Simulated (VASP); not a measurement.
# Hf3N in VASP: single point with PBEsol

Aim: the single point of Hf3N with PBEsol.

Program: VASP 6.6.1. These are calculated values, not measurements. Logs are shortened: lines on timing, memory, paths and dates and some standing lists are left out, and cuts for length are marked.

## (1) The cell of the first run

The cell holds a slab with vacuum, 4 atoms: a = 3.124 Å, b = 3.124 Å, c = 24.102 Å, α = 90.00°, β = 90.00°, γ = 120.00°.

## (2) Single point, PBEsol

INCAR

```
ALGO = Normal
DIPOL = 0.5 0.5 0.493
EDIFF = 1E-7
ENCUT = 520
GGA = PS
IDIPOL = 3
ISIF = 2
ISMEAR = 0
LASPH = T
LCHARG = T
LDIPOL = T
LELF = T
LREAL = F
LVACPOTAV = T
LVHAR = T
LWAVE = F
NBANDS = 26
NELM = 80
PREC = Accurate
SIGMA = 0.1
```

KPOINTS

```
k-points
0
Gamma
  9 9 1
```

POSCAR

```
Hf3N
1.0
    3.1240671824      0.0000000000      0.0000000000
   -1.5620335912      2.7055215431      0.0000000000
    0.0000000000      0.0000000000     24.1015803460
Hf N
3 1
Direct
    0.6666666667      0.3333333333      0.3526739690
    0.3333333333      0.6666666667      0.4503280425
    0.0000000000      0.0000000000      0.5682505882
    0.3333333333      0.6666666667      0.6006710333
```

Potentials or basis: VASP PAW PBE potentials, release 64 (Hf_pv, N).

Launch:

```bash
cat potpaw_PBE.64/Hf_pv/POTCAR potpaw_PBE.64/N/POTCAR > POTCAR
mpirun -np 1 vasp_std > vasp.out
```

OUTCAR:

```text
EDIFF = 1E-7
   ENCUT = 520
   GGA = PS
   ISIF = 2
   ISMEAR = 0
   LASPH = T
   LREAL = F
   NELM = 80
   PREC = Accurate

 ion  position               nearest neighbor table
   1  0.667  0.333  0.353-   2 2.97   2 2.97   2 2.97
   2  0.333  0.667  0.450-   1 2.97   1 2.97   1 2.97   3 3.37   3 3.37   3 3.37
   3  0.000  0.000  0.568-   4 1.97   4 1.97   4 1.97   2 3.37   2 3.37   2 3.37
   4  0.333  0.667  0.601-   3 1.97   3 1.97   3 1.97

  LATTYP: Found a hexagonal cell.
 ALAT       =     3.1240671824
 C/A-ratio  =     7.7148085937

  Lattice vectors:

 A1 = (   3.1240671824,   0.0000000000,   0.0000000000)
 A2 = (  -1.5620335912,   2.7055215431,   0.0000000000)
 A3 = (   0.0000000000,   0.0000000000,  24.1015803460)

Analysis of symmetry for initial positions (statically):
=====================================================================
 Subroutine PRICEL returns:
 Original cell was already a primitive cell.

 Routine SETGRP: Setting up the symmetry group for a
 hexagonal supercell.

 Subroutine GETGRP returns: Found  6 space group operations
 (whereof  6 operations were pure point group operations)
 out of a pool of 24 trial point group operations.

The static configuration has the point symmetry C_3v.

Analysis of symmetry for dynamics (positions and initial velocities):
=====================================================================
 Subroutine PRICEL returns:
 Original cell was already a primitive cell.

 Routine SETGRP: Setting up the symmetry group for a
 hexagonal supercell.

 Subroutine GETGRP returns: Found  6 space group operations
 (whereof  6 operations were pure point group operations)
 out of a pool of 24 trial point group operations.

The dynamic configuration has the point symmetry C_3v.

 Subroutine INISYM returns: Found  6 space group operations
 (whereof  6 operations are pure point group operations),
 and found     1 'primitive' translations

----------------------------------------------------------------------------------------

                                     Primitive cell

  volume of cell :     203.7121

  direct lattice vectors                    reciprocal lattice vectors
     3.124067182  0.000000000  0.000000000     0.320095549  0.184807251  0.000000000
    -1.562033591  2.705521543  0.000000000     0.000000000  0.369614503  0.000000000
     0.000000000  0.000000000 24.101580346     0.000000000  0.000000000  0.041491055

  length of vectors
     3.124067182  3.124067182 24.101580346     0.369614503  0.369614503  0.041491055

  position of ions in fractional coordinates (direct lattice)
     0.666666667  0.333333333  0.352673969
     0.333333333  0.666666667  0.450328042
     0.000000000  0.000000000  0.568250588
     0.333333333  0.666666667  0.600671033

  ion indices of the primitive-cell ions
   primitive index   ion index
                 1           1
                 2           2
                 3           3
                 4           4

----------------------------------------------------------------------------------------

 KPOINTS: k-points

Automatic generation of k-mesh.
 Grid dimensions read from file:
 generate k-points for:    9    9    1

 Generating k-lattice:

  Cartesian coordinates                     Fractional coordinates (reciprocal lattice)
     0.035566172  0.020534139  0.000000000     0.111111111  0.000000000  0.000000000
     0.000000000  0.041068278  0.000000000     0.000000000  0.111111111  0.000000000
     0.000000000  0.000000000  0.041491055     0.000000000  0.000000000  1.000000000

  Length of vectors
     0.041068278  0.041068278  0.041491055

  Shift w.r.t. Gamma in fractional coordinates (k-lattice)
     0.000000000  0.000000000  0.000000000

 Subroutine IBZKPT returns following result:
 ===========================================

 Found     12 irreducible k-points:

 Following reciprocal coordinates:
            Coordinates               Weight
  0.000000  0.000000  0.000000      1.000000
  0.111111 -0.000000  0.000000      6.000000
  0.222222  0.000000  0.000000      6.000000
  0.333333 -0.000000  0.000000      6.000000
  0.444444  0.000000  0.000000      6.000000
  0.111111  0.111111  0.000000      6.000000
  0.222222  0.111111  0.000000     12.000000
  0.333333  0.111111  0.000000     12.000000
  0.444444  0.111111  0.000000      6.000000
  0.222222  0.222222  0.000000      6.000000
  0.333333  0.222222  0.000000     12.000000
  0.333333  0.333333  0.000000      2.000000
   k-points           NKPTS =     12   k-points in BZ     NKDIM =     12   number of bands    NBANDS=     26
   number of dos      NEDOS =    301   number of ions     NIONS =      4
   total plane-waves  NPLWV = 103680
   dimension x,y,z NGX =    24 NGY =   24 NGZ =  180
   dimension x,y,z NGXF=    48 NGYF=   48 NGZF=  360
   ions per type =               3   1
   NGX,Y,Z   is equivalent  to a cutoff of  12.77, 12.77, 12.42 a.u.
   NGXF,Y,Z  is equivalent  to a cutoff of  25.54, 25.54, 24.83 a.u.
 SYSTEM =  unknown system
   PREC   = accura    normal or accurate (medium, high low for compatibility)
   ISTART =      0    job   : 0-new  1-cont  2-samecut
   ICHARG =      2    charge: 1-file 2-atom 10-const
   ISPIN  =      1    spin polarized calculation?
   LNONCOLLINEAR =      F non collinear calculations
   LSORBIT =      F    spin-orbit coupling
   LASPH  =      T    aspherical Exc in radial PAW
   ENCUT  =  520.0 eV  38.22 Ry    6.18 a.u.   5.81  5.81 44.81*2*pi/ulx,y,z
   NELM   =     80;   NELMIN=  2; NELMDL= -5     # of ELM steps
   EDIFF  = 0.1E-06   stopping-criterion for ELM
   LREAL  =      F    real-space projection
   EDIFFG = 0.1E-05   stopping-criterion for IOM
   NSW    =      0    number of steps for IOM
   IBRION =     -1    ionic relax: 0-MD 1-quasi-New 2-CG
   NFREE  =      0    steps in history (QN), initial steepest desc. (CG)
   ISIF   =      2    stress and relaxation
   ISYM   =      2    0-nonsym 1-usesym 2-fastsym
   POTIM  = 0.5000    time-step for ionic-motion
   TEBEG  =    0.0;   TEEND  =   0.0 temperature during run
   PSTRESS=    0.0 pullay stress
   NELECT =      35.0000    total number of electrons
   NUPDOWN=      -1.0000    fix difference up-down
   EMIN   =  10.00;   EMAX   =-10.00  energy-range for DOS
   EFERMI =   0.00;   METHOD = LEGACY
   ISMEAR =     0;   SIGMA  =   0.10  broadening in eV -4-tet -1-fermi 0-gaus
   EFERMI_NEDOS =   21; number of points for ismear=-14 and -15
   IALGO  =     38    algorithm
   IMIX   =      4    mixing-type and parameters
     AMIX     =   0.40;   BMIX     =  1.00
     AMIX_MAG =   1.60;   BMIX_MAG =  1.00
  volume/ion in A,a.u.               =      50.93       343.68
  Fermi-wavevector in a.u.,A,eV,Ry     =   0.910106  1.719851 11.269605  0.828293
  Thomas-Fermi vector in A             =   2.034229
   LORBIT       =      0    0 simple, 1 ext, 2 COOP (PROOUT), +10 PAW based schemes
   GGA     = PS    functional components
   LHFCALC =     F    Hartree Fock is set to
   AEXX    =    0.0000 exact exchange contribution
   IVDW    =     0    specifies the selected vdW correction
   LEPSILON=     F    determine dielectric tensor
   LRPA    =     F    only Hartree local field effects (RPA)
 non-spin polarized calculation
 Gauss-broadening in eV      SIGMA  =   0.10
  energy-cutoff  :      520.00
  volume of cell :      203.71
 maximum number of plane-waves:      5516
 NGX is ok and might be reduce to    24
   NGX = 11   NGY = 11   NGZ = 89

 dipolmoment           0.000000      0.000000     -0.066200 electrons x Angstroem

 number of electron      34.9999995 magnetization

 dipolmoment           0.000000      0.000000      0.035405 electrons x Angstroem

 Free energy of the ion-electron system (eV)
  ---------------------------------------------------
  ext. energy  EPLUGINS =         0.00000000
  ---------------------------------------------------
  free energy    TOTEN  =       -40.89355920 eV

  energy without entropy =      -40.87389265  energy(sigma->0) =      -40.88372593

 E-fermi :  -1.4305     XC(G=0):  -4.7134

 val. band max:       -1.5212067660   @ k =   0.1111  -0.0000   0.0000
 cond. band min:      -1.4272502990   @ k =   0.3333   0.1111   0.0000
 fundamental gap:      0.0939564671
 Fermi energy:        -1.4305032698

 k-point     1 :       0.0000    0.0000    0.0000
  band No.  band energies     occupation
      1     -32.4328      2.00000
      2     -31.8281      2.00000
      3     -31.7822      2.00000
      4     -31.7822      2.00000
      5     -31.6151      2.00000
      6     -31.4336      2.00000
[... 18 lines left out ...]
     25       2.5579      0.00000
     26       2.5682      0.00000

 k-point     2 :       0.1111   -0.0000    0.0000
  band No.  band energies     occupation
      1     -32.4106      2.00000
      2     -31.8984      2.00000
      3     -31.8038      2.00000
      4     -31.7996      2.00000
      5     -31.6225      2.00000
      6     -31.5120      2.00000
[... 18 lines left out ...]
     25       2.2230      0.00000
     26       2.5292      0.00000

 k-point     3 :       0.2222    0.0000    0.0000
  band No.  band energies     occupation
      1     -32.3624      2.00000
      2     -32.1109      2.00000
      3     -31.8643      2.00000
      4     -31.8579      2.00000
      5     -31.7936      2.00000
      6     -31.6577      2.00000
[... 18 lines left out ...]
     25       1.9059      0.00000
     26       2.6871      0.00000

 k-point     4 :       0.3333   -0.0000    0.0000
  band No.  band energies     occupation
      1     -32.3942      2.00000
      2     -32.2832      2.00000
      3     -32.1799      2.00000
      4     -31.9186      2.00000
      5     -31.8997      2.00000
      6     -31.7056      2.00000
[... 18 lines left out ...]
     25       2.8258      0.00000
     26       3.3310      0.00000
[... 148 lines left out ...]
      1     -32.3948      2.00000
      2     -32.2601      2.00000
      3     -32.2032      2.00000
      4     -32.0833      2.00000
      5     -31.8672      2.00000
      6     -31.7257      2.00000
[... 18 lines left out ...]
     25       3.1089      0.00000
     26       3.6052      0.00000

 k-point    11 :       0.3333    0.2222    0.0000
  band No.  band energies     occupation
      1     -32.4353      2.00000
      2     -32.2834      2.00000
      3     -32.2712      2.00000
      4     -32.1599      2.00000
      5     -31.8974      2.00000
      6     -31.8447      2.00000
[... 18 lines left out ...]
     25       3.1259      0.00000
     26       3.7517      0.00000

 k-point    12 :       0.3333    0.3333    0.0000
  band No.  band energies     occupation
      1     -32.3546      2.00000
      2     -32.3027      2.00000
      3     -32.2383      2.00000
      4     -32.2221      2.00000
      5     -31.9769      2.00000
      6     -31.9027      2.00000
[... 18 lines left out ...]
     25       2.8196      0.00000
     26       3.8509      0.00000

------------------------ aborting loop because EDIFF is reached ----------------------------------------

  FORCE on cell =-STRESS in cart. coord.  units (eV):
  Direction    XX          YY          ZZ          XY          YZ          ZX
  --------------------------------------------------------------------------------------
  -------------------------------------------------------------------------------------
  Total        6.1368964      6.1368964     -0.1336394      0.0000000      0.0000000      0.0000000
  in kB       48.2661315     48.2661315     -1.0510618      0.0000000      0.0000000      0.0000000
  external PRESSURE =      31.8270671 kB  Pullay stress =       0.0000000 kB

 VOLUME and BASIS-vectors are now :
 -----------------------------------------------------------------------------
  energy-cutoff  :      520.00
  volume of cell :      203.71
      direct lattice vectors                 reciprocal lattice vectors
     3.124067182  0.000000000  0.000000000     0.320095549  0.184807251  0.000000000
    -1.562033591  2.705521543  0.000000000     0.000000000  0.369614503  0.000000000
     0.000000000  0.000000000 24.101580346     0.000000000  0.000000000  0.041491055

 POSITION                                       TOTAL-FORCE (eV/Angst)
 -----------------------------------------------------------------------------------
      1.56203      0.90184      8.50000         0.000000     -0.000000      0.040110
     -0.00000      1.80368     10.85362        -0.000000      0.000000     -0.044275
      0.00000      0.00000     13.69574        -0.000000      0.000000      0.036836
     -0.00000      1.80368     14.47712         0.000000      0.000000     -0.032670
 -----------------------------------------------------------------------------------
    total drift:                                0.000000     -0.000000     -0.000265

  FREE ENERGIE OF THE ION-ELECTRON SYSTEM (eV)
  ---------------------------------------------------
  free  energy   TOTEN  =       -40.8935592007 eV

  energy  without entropy=      -40.8738926505  energy(sigma->0) =      -40.88372593

 vacuum level on the upper side and lower side of the slab         3.922         3.165
```

It took 2.1 min on 1 thread of Intel Xeon Platinum 8488C (Sapphire Rapids), shared host; peak memory 0.33 GiB.

What came out:

```yaml
Free_energy: -40.8936 eV
Largest_force: 0.044 eV/Å
```

Forces in eV/Å, atoms in the order of the input:
```
Hf   0.000  0.000  0.040
Hf   0.000  0.000 -0.044
Hf   0.000  0.000  0.037
N    0.000  0.000 -0.033
```

Caveat: the PAW data sets were made with another functional, which shifts forces and pressure a little; spin-orbit coupling is left out, which moves the levels of the heavy elements.
